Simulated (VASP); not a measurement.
Write the native input for VASP 6.6.1 that does the following.

* Task: single point
* Functional: PBEsol
* Potentials or basis: VASP PAW PBE potentials, release 64 (Al, Ag, N)
* Cutoff: 520 eV
* k mesh: 7 × 7 × 1
* Occupations: fermi-dirac, width 0.1 eV
* Spin: no spin polarisation
* Dipole correction: yes
* Further INCAR settings: ALGO = Normal; EDIFF = 1e-06; NBANDS = 24; NELMDL = -8

The structure of Al2Ag2N lies in POSCAR:

```
Al2Ag2N
1.0
    2.9263900000      0.0000000000      0.0000000000
   -1.4631900000      2.5343300000      0.0000000000
    0.0000000000      0.0000000000     21.6414000000
Al Ag N
2 2 1
Direct
    0.0000000000      0.0000000000      0.4141968634
    0.0000000000      0.0000000000      0.6187862153
    0.6666666667      0.3333333333      0.3119021875
    0.6666666667      0.3333333333      0.5164915394
    0.0000000000      0.0000000000      0.6880978125
```

These files were run (other wordings do the same):

INCAR

```
SYSTEM = Al2Ag2N
PREC     = Accurate       ! precision mode
ENCUT    = 520            ! plane-wave cutoff, eV
EDIFF    = 1E-6           ! SCF threshold, eV
ISMEAR   = -1             ! smearing method
SIGMA    = 0.1            ! smearing width, eV
LREAL    = .FALSE.        ! projectors in reciprocal space
LASPH    = .TRUE.         ! aspherical terms in the spheres
NELM     = 120            ! most SCF steps
ALGO     = Normal         ! electronic algorithm
ISIF     = 2              ! what is computed and relaxed
LWAVE    = .FALSE.        ! write WAVECAR
LCHARG   = .FALSE.        ! write CHGCAR
LDIPOL   = .TRUE.       
IDIPOL   = 3            
DIPOL    = 0.5 0.5 0.510
GGA      = PS             ! functional
NBANDS   = 24             ! bands
GGA_COMPAT= .FALSE.      
NELMDL   = -8
```

KPOINTS

```
Automatic mesh
0
G
  7 7 1
  0 0 0
```

Potentials or basis: VASP PAW PBE potentials, release 64 (Al, Ag, N).

Launch:

```console
$ cat potpaw_PBE.64/Al/POTCAR potpaw_PBE.64/Ag/POTCAR potpaw_PBE.64/N/POTCAR > POTCAR
$ mpirun -np 1 vasp_std > vasp.out
```

It gave:

```yaml
Largest_force: 13.485 eV/Å
Band_gap_on_the_k_mesh: zero (an odd number of electrons rules out a gap without spin polarisation)
```

Caveat: the PAW data sets were made with another functional, which shifts forces and pressure a little.

Run time: 38 s on 1 thread of Intel Xeon 8481C, with other jobs on the host, peak memory 0.3 GiB.
